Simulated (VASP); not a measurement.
Here is a VASP 6.6.1 calculation.

File INCAR:

```
ALGO     = Normal         # electronic algorithm
EDIFF    = 1E-6           # SCF threshold, eV
ENCUT    = 500            # plane-wave cutoff, eV
GGA_COMPAT= False        
ISIF     = 2              # what is computed and relaxed
ISMEAR   = 0              # smearing method
LASPH    = True           # aspherical terms in the spheres
LCHARG   = False          # write CHGCAR
LREAL    = False          # projectors in reciprocal space
LWAVE    = False          # write WAVECAR
NBANDS   = 12             # bands
NELM     = 120            # most SCF steps
PREC     = Accurate       # precision mode
SIGMA    = 0.1            # smearing width, eV
```

File KPOINTS:

```
k-points
0
Gamma
  8 8 8
```

The input POSCAR:

```
Au
1.0
   -1.6066953718      1.6066953718      1.6066953718
    1.6066953718     -1.6066953718      1.6066953718
    1.6066953718      1.6066953718     -1.6066953718
Au
1
Direct
    0.0000000000      0.0000000000      0.0000000000
```

Potentials or basis: VASP PAW LDA potentials, release 64 (Au).

Run with:

```bash
$ cat potpaw_LDA.64/Au/POTCAR > POTCAR
$ mpirun -np 1 vasp_std > vasp.out
```

(1) Estimate the band gap on the k mesh.

(2) Predict the pressure.

## Answers

(1) zero (an odd number of electrons rules out a gap without spin polarisation).

(2) 0.5 GPa.

Caveat: spin-orbit coupling is left out, which moves the levels of the heavy elements.

The LDA single point behind this took 4.7 s of wall time on one MPI rank of Intel Xeon 8481C. The host was shared, so the time is rough.
